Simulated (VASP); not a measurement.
# MgO (Fm-3m) in VASP: notebook, part 2 of 2

VASP 6.6.1. The steps go on from the part before.

## Step 4: Single point, r2SCAN (9.57 Å³/atom)

This run uses another cell than the first one, of 9.57 Å³/atom.

Input file POSCAR:

```
MgO
1.0
    0.0000000000      2.1229829251      2.1229829251
    2.1229829251      0.0000000000      2.1229829251
    2.1229829251      2.1229829251      0.0000000000
Mg O
1 1
Direct
    0.0000000000      0.0000000000      0.0000000000
    0.5000000000      0.5000000000      0.5000000000
```

Input file INCAR.step1:

```
PREC = Accurate ; ENCUT = 920
ISMEAR = 0 ; SIGMA = 0.01
LREAL = F ; LASPH = T
NELM = 120 ; NBANDS = 15
GGA = PE ; ALGO = Normal
EDIFF = 1E-5 ; LWAVE = T
LCHARG = F ; GGA_COMPAT = F
```

Input file INCAR.step2:

```
PREC = Accurate ; ENCUT = 920
EDIFF = 1E-6 ; ISMEAR = 0
SIGMA = 0.01 ; LREAL = F
LASPH = T ; NELM = 120
ALGO = Normal ; ISIF = 2
LWAVE = F ; LCHARG = F
METAGGA = R2SCAN ; LMIXTAU = T
NBANDS = 15 ; ISTART = 1
GGA_COMPAT = F
```

Input file KPOINTS:

```
regular mesh
0
Gamma
  8 8 8
```

Potentials or basis: VASP PAW PBE potentials, release 64 (Mg_sv, O).

Launch:

```sh
cat potpaw_PBE.64/Mg_sv/POTCAR potpaw_PBE.64/O/POTCAR > POTCAR
cp INCAR.step1 INCAR
mpirun -np 1 vasp_std > vasp.out
cp INCAR.step2 INCAR
mpirun -np 1 vasp_std > vasp.out
```

OUTCAR:

```text
PREC = Accurate
   ENCUT = 920
   EDIFF = 1E-6
   ISMEAR = 0
   LREAL = F
   LASPH = T
   NELM = 120
   ISIF = 2
   METAGGA = R2SCAN
   ISTART = 1

 ion  position               nearest neighbor table
   1  0.000  0.000  0.000-   2 2.12   2 2.12   2 2.12   2 2.12   2 2.12   2 2.12
   2  0.500  0.500  0.500-   1 2.12   1 2.12   1 2.12   1 2.12   1 2.12   1 2.12

  LATTYP: Found a face centered cubic cell.
 ALAT       =     4.2459658502

  Lattice vectors:

[... 617 lines left out ...]

 [... further k-points ...]

------------------------ aborting loop because EDIFF is reached ----------------------------------------

  FORCE on cell =-STRESS in cart. coord.  units (eV):
  Direction    XX          YY          ZZ          XY          YZ          ZX
  --------------------------------------------------------------------------------------
  -------------------------------------------------------------------------------------
  Total       -0.4900765     -0.4900765     -0.4900765      0.0000000     -0.0000000     -0.0000000
  in kB      -41.0303237    -41.0303237    -41.0303237      0.0000000     -0.0000000     -0.0000000
  external PRESSURE =     -41.0303237 kB  Pullay stress =       0.0000000 kB

 VOLUME and BASIS-vectors are now :
 -----------------------------------------------------------------------------
  energy-cutoff  :      920.00
  volume of cell :       19.14
      direct lattice vectors                 reciprocal lattice vectors
     0.000000000  2.122982925  2.122982925    -0.235517674  0.235517674  0.235517674
     2.122982925  0.000000000  2.122982925     0.235517674 -0.235517674  0.235517674
     2.122982925  2.122982925  0.000000000     0.235517674  0.235517674 -0.235517674

 POSITION                                       TOTAL-FORCE (eV/Angst)
 -----------------------------------------------------------------------------------
      0.00000      0.00000      0.00000         0.000000      0.000000      0.000000
      2.12298      2.12298      2.12298         0.000000      0.000000      0.000000
 -----------------------------------------------------------------------------------
    total drift:                                0.000000      0.000000      0.000000

  FREE ENERGIE OF THE ION-ELECTRON SYSTEM (eV)
  ---------------------------------------------------
  free  energy   TOTEN  =       -16.1490035927 eV

  energy  without entropy=      -16.1490035927  energy(sigma->0) =      -16.14900359
```

OUTCAR.step1:

```text
PREC = Accurate
   ENCUT = 920
   ISMEAR = 0
   LREAL = F
   LASPH = T
[... 653 lines left out ...]
 -----------------------------------------------------------------------------------
      0.00000      0.00000      0.00000         0.000000     -0.000000     -0.000000
      2.12298      2.12298      2.12298        -0.000000      0.000000      0.000000
 -----------------------------------------------------------------------------------
    total drift:                                0.000000      0.000000      0.000000

  FREE ENERGIE OF THE ION-ELECTRON SYSTEM (eV)
  ---------------------------------------------------
  free  energy   TOTEN  =       -11.8829797741 eV

  energy  without entropy=      -11.8829797741  energy(sigma->0) =      -11.88297977
```

It took 96 s on 1 thread of Intel Xeon Platinum 8259CL at 2.50GHz (Skylake/Cascade Lake), shared host; peak memory 0.17 GiB.

What came out:

- Free energy: -16.1490 eV
- Pressure: -4.1 GPa
- Band gap on the k mesh: 5.41 eV

Caveat: the cell stands under tension; the PAW data sets were made with another functional, which shifts forces and pressure a little.

## Step 5: Single point, PBE (9.91 Å³/atom)

This run uses another cell than the first one, of 9.91 Å³/atom.

Input file INCAR:

```
SYSTEM = MgO
PREC = Accurate ; ENCUT = 840
EDIFF = 1E-6 ; ISMEAR = 0
SIGMA = 0.01 ; LREAL = .False.
LASPH = .True. ; NELM = 120
ALGO = Normal ; ISIF = 2
LWAVE = .False. ; LCHARG = .True.
GGA = PE ; LELF = .True.
LVHAR = .True. ; NBANDS = 15
GGA_COMPAT = .False.
```

Input file KPOINTS:

```
regular mesh
0
Gamma
  8 8 8
  0 0 0
```

Input file POSCAR:

```
MgO
1.0
    0.0000000000      2.1479115743      2.1479115743
    2.1479115743      0.0000000000      2.1479115743
    2.1479115743      2.1479115743      0.0000000000
Mg O
1 1
Direct
    0.0000000000      0.0000000000      0.0000000000
    0.5000000000      0.5000000000      0.5000000000
```

Launch:

```sh
cat potpaw_PBE.64/Mg_sv/POTCAR potpaw_PBE.64/O/POTCAR > POTCAR
mpirun -np 1 vasp_std > vasp.out
```

Wall time 25 s (1 thread of Intel Xeon Platinum 8375C at 2.90GHz (Ice Lake), shared host); peak memory 0.16 GiB.

The run converged. Its results:

| Property | Result |
| --- | --- |
| Free energy | -11.8790 eV |
| Pressure | -4.1 GPa |
| Band gap on the k mesh | 4.19 eV |

Levels at points of the mesh, in eV from the valence-band top:
```
           k point  band 6  band 7  band 8  band 9  band 10  band 11
(0.00, 0.00, 0.00)    0.00    0.00    0.00    4.19    15.47    15.47
(0.50, 0.00, 0.00)   -4.36   -0.59   -0.59    7.54    11.95    15.73
(0.50, 0.50, 0.00)   -3.82   -1.26   -1.26    9.05     9.38    12.49
```

Caveat: the cell stands under tension.

## Step 6: The runs side by side

```csv
level,cell,cutoff (eV),gap on the mesh (eV),pressure (GPa)
PBE,"a = 2.977 Å, angles 60.0°, 2 atoms",840,4.75,4.9
PBE,"a = 3.067 Å, angles 60.0°, 2 atoms",840,3.93,-7.7
r2SCAN,"a = 3.002 Å, angles 60.0°, 2 atoms",920,5.41,-4.1
PBE,"a = 3.038 Å, angles 60.0°, 2 atoms",840,4.19,-4.1
```

Alike in all rows: task single point; potentials or basis VASP PAW PBE potentials, release 64 (Mg_sv, O); no spin polarisation; k mesh 8 × 8 × 8; smearing gaussian 0.01 eV.

Caveats: the cell stands under tension (at least some runs); the cell stands under pressure (at least some runs); the PAW data sets were made with another functional, which shifts forces and pressure a little (at least some runs).

Total energies depend on the potentials used, so only differences within one code and one set of settings carry meaning.
